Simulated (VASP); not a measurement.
# TiPdSe2 (P-3m1) in VASP: a series of runs, part 2 of 2

VASP 6.6.1.

### Step 3. Relaxation of shape and atoms at fixed volume, PBE (17.86 Å³/atom)

This run uses another cell than the first one, of 17.86 Å³/atom.

The input, INCAR:

```
PREC = Accurate ; ENCUT = 500
EDIFF = 1E-7 ; ISMEAR = 0
SIGMA = 0.1 ; LREAL = F
LASPH = T ; NELM = 120
ALGO = Normal ; ISIF = 4
LWAVE = F ; LCHARG = F
GGA = PE ; IBRION = 2
NSW = 50 ; EDIFFG = -0.01
GGA_COMPAT = F ; NELMIN = 4
```

The input, KPOINTS:

```
regular mesh
0
Gamma
  12 12 8
```

The input, POSCAR:

```
TiPdSe2
1.0
    3.6412604009      0.0000000000      0.0000000000
   -1.8206302004      3.1534240089      0.0000000000
    0.0000000000      0.0000000000      6.2221716038
Ti Pd Se
1 1 2
Direct
    0.0000000000      0.0000000000      0.0000000000
    0.0000000000      0.0000000000      0.5000000000
    0.3333333333      0.6666666667      0.2400509120
    0.6666666667      0.3333333333      0.7599490880
```

Potentials or basis: VASP PAW PBE potentials, release 64 (Ti_sv, Pd, Se).

On the command line:

```bash
cat potpaw_PBE.64/Ti_sv/POTCAR potpaw_PBE.64/Pd/POTCAR potpaw_PBE.64/Se/POTCAR > POTCAR
mpirun -np 1 vasp_std > vasp.out
```

OUTCAR:

```text
PREC = Accurate
   ENCUT = 500
   EDIFF = 1E-7
   ISMEAR = 0
   LREAL = F
   LASPH = T
   NELM = 120
   ISIF = 4
   GGA = PE
   IBRION = 2
   NSW = 50
   EDIFFG = -0.01
   NELMIN = 4

 ion  position               nearest neighbor table
   1  0.000  0.000  0.000-   3 2.58   4 2.58   3 2.58   4 2.58   4 2.58   3 2.58   2 3.11   2 3.11

   2  0.000  0.000  0.500-   3 2.65   4 2.65   3 2.65   4 2.65   4 2.65   3 2.65   1 3.11   1 3.11

   3  0.333  0.667  0.240-   1 2.58   1 2.58   1 2.58   2 2.65   2 2.65   2 2.65
   4  0.667  0.333  0.760-   1 2.58   1 2.58   1 2.58   2 2.65   2 2.65   2 2.65

  LATTYP: Found a hexagonal cell.
 ALAT       =     3.6412604009
 C/A-ratio  =     1.7087961087

  Lattice vectors:

 A1 = (   3.6412604009,   0.0000000000,   0.0000000000)
 A2 = (  -1.8206302004,   3.1534240089,   0.0000000000)
 A3 = (   0.0000000000,   0.0000000000,   6.2221716038)

Analysis of symmetry for initial positions (statically):
=====================================================================
 Subroutine PRICEL returns:
 Original cell was already a primitive cell.

 Routine SETGRP: Setting up the symmetry group for a
 hexagonal supercell.

 Subroutine GETGRP returns: Found 12 space group operations
 (whereof 12 operations were pure point group operations)
 out of a pool of 24 trial point group operations.

The static configuration has the point symmetry D_3d.

Analysis of symmetry for dynamics (positions and initial velocities):
=====================================================================
 Subroutine PRICEL returns:
 Original cell was already a primitive cell.

 Routine SETGRP: Setting up the symmetry group for a
 hexagonal supercell.

 Subroutine GETGRP returns: Found 12 space group operations
 (whereof 12 operations were pure point group operations)
 out of a pool of 24 trial point group operations.

The dynamic configuration has the point symmetry D_3d.

 Subroutine INISYM returns: Found 12 space group operations
 (whereof 12 operations are pure point group operations),
 and found     1 'primitive' translations

----------------------------------------------------------------------------------------

                                     Primitive cell

  volume of cell :      71.4457

  direct lattice vectors                    reciprocal lattice vectors
     3.641260401  0.000000000  0.000000000     0.274630180  0.158557808  0.000000000
    -1.820630200  3.153424009  0.000000000     0.000000000  0.317115617  0.000000000
     0.000000000  0.000000000  6.222171604     0.000000000  0.000000000  0.160715593

  length of vectors
     3.641260401  3.641260401  6.222171604     0.317115617  0.317115617  0.160715593

  position of ions in fractional coordinates (direct lattice)
     0.000000000  0.000000000  0.000000000
     0.000000000  0.000000000  0.500000000
     0.333333333  0.666666667  0.240050912
     0.666666667  0.333333333  0.759949088

  ion indices of the primitive-cell ions
   primitive index   ion index
                 1           1
                 2           2
                 3           3
                 4           4

[... 50 lines left out ...]
  0.166667 -0.000000  0.125000      6.000000
  0.000000  0.166667  0.125000      6.000000
 [... further k-points ...]
   k-points           NKPTS =    131   k-points in BZ     NKDIM =    131   number of bands    NBANDS=     21
   number of dos      NEDOS =    301   number of ions     NIONS =      4
   total plane-waves  NPLWV =  37632
   dimension x,y,z NGX =    28 NGY =   28 NGZ =   48
   dimension x,y,z NGXF=    56 NGYF=   56 NGZF=   96
   ions per type =               1   1   2
   NGX,Y,Z   is equivalent  to a cutoff of  12.78, 12.78, 12.82 a.u.
   NGXF,Y,Z  is equivalent  to a cutoff of  25.57, 25.57, 25.65 a.u.
 SYSTEM =  unknown system
   PREC   = accura    normal or accurate (medium, high low for compatibility)
   ISTART =      0    job   : 0-new  1-cont  2-samecut
   ICHARG =      2    charge: 1-file 2-atom 10-const
   ISPIN  =      1    spin polarized calculation?
   LNONCOLLINEAR =      F non collinear calculations
   LSORBIT =      F    spin-orbit coupling
   LASPH  =      T    aspherical Exc in radial PAW
   ENCUT  =  500.0 eV  36.75 Ry    6.06 a.u.   6.64  6.64 11.34*2*pi/ulx,y,z
   NELM   =    120;   NELMIN=  4; NELMDL= -5     # of ELM steps
   EDIFF  = 0.1E-06   stopping-criterion for ELM
   LREAL  =      F    real-space projection
   EDIFFG = -.1E-01   stopping-criterion for IOM
   NSW    =     50    number of steps for IOM
   IBRION =      2    ionic relax: 0-MD 1-quasi-New 2-CG
   NFREE  =      1    steps in history (QN), initial steepest desc. (CG)
   ISIF   =      4    stress and relaxation
   ISYM   =      2    0-nonsym 1-usesym 2-fastsym
   POTIM  = 0.5000    time-step for ionic-motion
   TEBEG  =    0.0;   TEEND  =   0.0 temperature during run
   PSTRESS=    0.0 pullay stress
   NELECT =      34.0000    total number of electrons
   NUPDOWN=      -1.0000    fix difference up-down
   EMIN   =  10.00;   EMAX   =-10.00  energy-range for DOS
   EFERMI =   0.00;   METHOD = LEGACY
   ISMEAR =     0;   SIGMA  =   0.10  broadening in eV -4-tet -1-fermi 0-gaus
   EFERMI_NEDOS =   21; number of points for ismear=-14 and -15
   IALGO  =     38    algorithm
   IMIX   =      4    mixing-type and parameters
     AMIX     =   0.40;   BMIX     =  1.00
     AMIX_MAG =   1.60;   BMIX_MAG =  1.00
  volume/ion in A,a.u.               =      17.86       120.53
  Fermi-wavevector in a.u.,A,eV,Ry     =   1.278132  2.415320 22.226775  1.633622
  Thomas-Fermi vector in A             =   2.410692
   LORBIT       =      0    0 simple, 1 ext, 2 COOP (PROOUT), +10 PAW based schemes
   GGA     = PE    functional components
   LHFCALC =     F    Hartree Fock is set to
   AEXX    =    0.0000 exact exchange contribution
   IVDW    =     0    specifies the selected vdW correction
   LEPSILON=     F    determine dielectric tensor
   LRPA    =     F    only Hartree local field effects (RPA)
 conjugate gradient relaxation of ions
 non-spin polarized calculation
 Gauss-broadening in eV      SIGMA  =   0.10
  energy-cutoff  :      500.00
  volume of cell :       71.45
 maximum number of plane-waves:      1852
 NGX is ok and might be reduce to    28
   NGX = 13   NGY = 13   NGZ = 23

--------------------------------------- Ionic step        1  -------------------------------------------

 number of electron      34.0000005 magnetization

 Free energy of the ion-electron system (eV)
  ---------------------------------------------------
  ext. energy  EPLUGINS =         0.00000000
  ---------------------------------------------------
  free energy    TOTEN  =       -23.10559192 eV

  energy without entropy =      -23.09878000  energy(sigma->0) =      -23.10218596

------------------------ aborting loop because EDIFF is reached ----------------------------------------

  FORCE on cell =-STRESS in cart. coord.  units (eV):
  Direction    XX          YY          ZZ          XY          YZ          ZX
  --------------------------------------------------------------------------------------
  -------------------------------------------------------------------------------------
  Total        1.4583963      1.4583963      1.6898937      0.0000000     -0.0000000      0.0000000
  in kB       32.7046907     32.7046907     37.8960441      0.0000000     -0.0000000      0.0000000
  external PRESSURE =      34.4351418 kB  Pullay stress =       0.0000000 kB
[... 63 lines left out ...]
--------------------------------------- Ionic step        3  -------------------------------------------

 number of electron      34.0000004 magnetization

 Free energy of the ion-electron system (eV)
  ---------------------------------------------------
  ext. energy  EPLUGINS =         0.00000000
  ---------------------------------------------------
  free energy    TOTEN  =       -23.10661327 eV

  energy without entropy =      -23.09986045  energy(sigma->0) =      -23.10323686

 E-fermi :   7.8987     XC(G=0): -11.2489

 val. band max:        7.8818066916   @ k =   0.2500  -0.0000   0.3750
 cond. band min:       7.9202177698   @ k =   0.4167   0.1667   0.5000
 fundamental gap:      0.0384110783
 Fermi energy:         7.8987311749

 k-point     1 :       0.0000    0.0000    0.0000
  band No.  band energies     occupation
      1     -49.8923      2.00000
      2     -26.2000      2.00000
      3     -26.1283      2.00000
      4     -26.1283      2.00000
      5      -7.3154      2.00000
      6      -5.9890      2.00000
[... 565 lines left out ...]
     20       8.8433      0.00000
     21       9.8588      0.00000

 [... further k-points ...]

------------------------ aborting loop because EDIFF is reached ----------------------------------------

  FORCE on cell =-STRESS in cart. coord.  units (eV):
  Direction    XX          YY          ZZ          XY          YZ          ZX
  --------------------------------------------------------------------------------------
  -------------------------------------------------------------------------------------
  Total        1.4642696      1.4642696      1.5041257      0.0000000      0.0000000     -0.0000000
  in kB       32.8364009     32.8364009     33.7301770      0.0000000      0.0000000     -0.0000000
  external PRESSURE =      33.1343263 kB  Pullay stress =       0.0000000 kB
[... 19 lines left out ...]
  FREE ENERGIE OF THE ION-ELECTRON SYSTEM (eV)
  ---------------------------------------------------
  free  energy   TOTEN  =       -23.1066132697 eV

  energy  without entropy=      -23.0998604503  energy(sigma->0) =      -23.10323686

 reached required accuracy - stopping structural energy minimisation
```

CONTCAR:

```text
TiPdSe2
   1.00000000000000
     3.6356317463052568    0.0000000000016893    0.0000000000000000
    -1.8178158731012426    3.1485494510267804   -0.0000000000000000
     0.0000000000000000   -0.0000000000000000    6.2414527455567992
  Ti              Pd              Se
     1     1     2
Direct
     0.0000000000000000    1.0000000000000000    0.0000000000000000
     0.0000000000000000    1.0000000000000000    0.5000000000000000
     0.3333333332999970    0.6666666667000030    0.2412238845506913
     0.6666666667000030    0.3333333332999970    0.7587761154493087

  0.00000000E+00  0.00000000E+00  0.00000000E+00
  0.00000000E+00  0.00000000E+00  0.00000000E+00
  0.00000000E+00  0.00000000E+00  0.00000000E+00
  0.00000000E+00  0.00000000E+00  0.00000000E+00
```

Wall time 5.9 min (1 thread of Oxide Virtual Turin-like, shared host); peak memory 0.32 GiB.

What came out:

```yaml
Free_energy: -23.1066 eV
Energy_gained_by_relaxing: 0.3 meV/atom
Ionic_steps: 3
Pressure_after_relaxing: 3.3 GPa
Largest_force_after_relaxing: 0.009 eV/Å
Band_gap_on_the_k_mesh: zero (bands 17 and 18 overlap by 0.21 eV)
```

Forces in eV/Å, atoms in the order of the input:
```
Ti   0.000  0.000  0.000
Pd   0.000  0.000  0.000
Se   0.000  0.000 -0.009
Se   0.000  0.000  0.009
```

Stress tensor (GPa, compression positive):
```
3.28 0.00 0.00
0.00 3.28 0.00
0.00 0.00 3.37
```

Step by step:
```tsv
step	energy change (eV)	largest force (eV/Å)	pressure (GPa)	volume (Å³)
1	0.0000	0.0910	3.44	71.45
2	-0.0009	0.0311	3.36	71.45
3	-0.0010	0.0090	3.31	71.45
```

Final structure:
```
CELL_PARAMETERS angstrom
3.63563 0.00000 0.00000
-1.81782 3.14855 0.00000
0.00000 0.00000 6.24145
ATOMIC_POSITIONS crystal
Ti 0.00000 0.00000 0.00000
Pd 0.00000 0.00000 0.50000
Se 0.33333 0.66667 0.24122
Se 0.66667 0.33333 0.75878
```

Levels at points of the mesh, in eV from the Fermi level:
| k point | band 14 | band 15 | band 16 | band 17 | band 18 | band 19 | band 20 | band 21 |
| --- | --- | --- | --- | --- | --- | --- | --- | --- |
| (0.00, 0.00, 0.00) | -1.85 | -1.77 | -1.35 | -1.35 | 0.19 | 0.19 | 0.98 | 2.91 |
| (0.50, 0.00, 0.00) | -2.14 | -2.00 | -1.38 | -1.27 | 0.43 | 0.94 | 1.21 | 2.50 |
| (0.00, 0.00, 0.50) | -2.78 | -2.46 | -0.05 | -0.05 | 0.24 | 0.47 | 0.47 | 2.43 |
| (0.50, 0.00, 0.50) | -2.13 | -1.86 | -0.89 | -0.37 | 0.35 | 0.92 | 1.13 | 2.01 |

The gap in the log of VASP goes by the Fermi energy; the results here count the filled bands.